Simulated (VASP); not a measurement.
A run of VASP 6.6.1:

The input INCAR:

```
PREC = Accurate
ENCUT = 520
EDIFF = 1E-6
ISMEAR = -1
SIGMA = 0.02
LREAL = F
LASPH = T
NELM = 60
ALGO = Normal
ISIF = 2
LWAVE = F
LCHARG = F
LDIPOL = T
IDIPOL = 3
DIPOL = 0.5 0.5 0.310
GGA = PE
NBANDS = 20
```

KPOINTS

```
regular mesh
0
Gamma
  12 12 1
```

The input POSCAR:

```
GeSO
1.0
    3.1187156318      0.0000000000      0.0000000000
   -1.5593578159      2.7008869643      0.0000000000
    0.0000000000      0.0000000000     29.0143240024
Ge O S
1 1 1
Direct
    0.3333333333      0.6666666667      0.3167606862
    0.6666666667      0.3333333333      0.3529237531
    0.6666666667      0.3333333333      0.2608904036
```

Potentials or basis: VASP PAW PBE potentials, release 64 (Ge_d, O, S).

Command:

```console
$ cat potpaw_PBE.64/Ge_d/POTCAR potpaw_PBE.64/O/POTCAR potpaw_PBE.64/S/POTCAR > POTCAR
$ mpirun -np 1 vasp_std > vasp.out
```

Hardware: 1 thread of Intel(R) Xeon(R) Platinum 8488C (Sapphire Rapids), with other jobs on the host.

Question: Estimate the wall time of this run.

Answer: Wall time 92 s on 1 thread of Intel(R) Xeon(R) Platinum 8488C (Sapphire Rapids), on a shared host, peak memory 0.37 GiB. Counts: scf iterations 22, k points 19.
